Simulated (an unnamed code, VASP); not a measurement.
## TiSb in VASP and in the unnamed code

Contents of INCAR:

```
SYSTEM = TiSb
  PREC = Accurate
  ENCUT = 520
  EDIFF = 1E-8
  ISMEAR = -1
  SIGMA = 0.03
  LREAL = .False.
  LASPH = .True.
  NELM = 80
  ALGO = Normal
  ISIF = 2
  LWAVE = .False.
  LCHARG = .False.
  GGA = CA
  LEFG = .True.
  NBANDS = 25
```

File KPOINTS:

```
Automatic mesh
0
Gamma
  12 12 7
  0 0 0
```

POSCAR

```
TiSb
1.0
    4.0895756060      0.0000000000      0.0000000000
   -2.0447878030      3.5416763655      0.0000000000
    0.0000000000      0.0000000000      6.2625844584
Ti Sb
2 2
Direct
    0.0000000000      0.0000000000      0.0000000000
    0.0000000000      0.0000000000      0.5000000000
    0.3333333333      0.6666666667      0.2500000000
    0.6666666667      0.3333333333      0.7500000000
```

Input for the unnamed code:

```yaml
crystal:
  lattice:
    - [4.089575606, 0.0, 0.0]
    - [-2.044787803, 3.5416763655, 0.0]
    - [0.0, 0.0, 6.2625844584]
  atoms:
    - { symbol: Ti, position: [0.0, 0.0, 0.0] }
    - { symbol: Ti, position: [0.0, 0.0, 0.5] }
    - { symbol: Sb, position: [0.3333333333, 0.6666666667, 0.25] }
    - { symbol: Sb, position: [0.6666666667, 0.3333333333, 0.75] }
kpoints:
  mp_grid: { grid: [12, 12, 7] }
scf:
  occupations: { method: fermi_dirac, width: 0.03 }
hamiltonian:
  xc: lda
  pseudopotentials: { kind: all_electron, datasets: crystal }
output:
  forces: true
  stress: true
  eigenvalues: true
  efg: { contact_densities: true }
```

Change from the starting cell: volume scaled by 0.99, crystal datasets.

Alike in both runs: task electric field gradients; functional LDA; k mesh 12 × 12 × 7; occupations fermi-dirac, width 0.03 eV; no spin polarisation.

|  | VASP | unnamed code |
| --- | --- | --- |
| version | VASP 6.6.1 | unnamed code |
| potentials or method | VASP PAW LDA potentials, release 64 (Ti_sv, Sb), cutoff 520 eV | all-electron PAW with datasets made for the crystal, scalar-relativistic |

The unnamed code gave:

- pressure (GPa): -7.8
- traceless stress, the component that is largest in VASP (GPa): -0.32
- size of Vzz on the site where it differs most (V/Å²): 56.8

Task: What did VASP give for the same quantities?

Result: Pressure (GPa): -7.6; traceless stress, the component that is largest in VASP (GPa): -0.29; size of Vzz on the site where it differs most (V/Å²): 52.6.

LDA's correlation is that of Perdew and Zunger in VASP and of Perdew and Wang (1992) in the unnamed code. The unnamed code ran all-electron here, and VASP with PAW potentials.

Spin-orbit coupling is off throughout.

Run times:

|  | VASP | unnamed code |
| --- | --- | --- |
| wall time | not given | 31 s |
| run on | 1 core | 1 thread |
| processor | AMD EPYC 9R45 (Zen 5) | AMD EPYC 7R32 (Zen 2) |
| launch command | `mpirun -np 1 vasp_std > vasp.out` | `dft run input.yaml --threads 1 --pin off --max-ram 4096MiB --backend cpu --events-out ev --progress --plain --runs-dir out` |

Each time is that of a single run on a host shared with other jobs, which can slow it. A run may also have computed things that aren't shown. The unnamed code was a development build. These times show the scale of the cost.
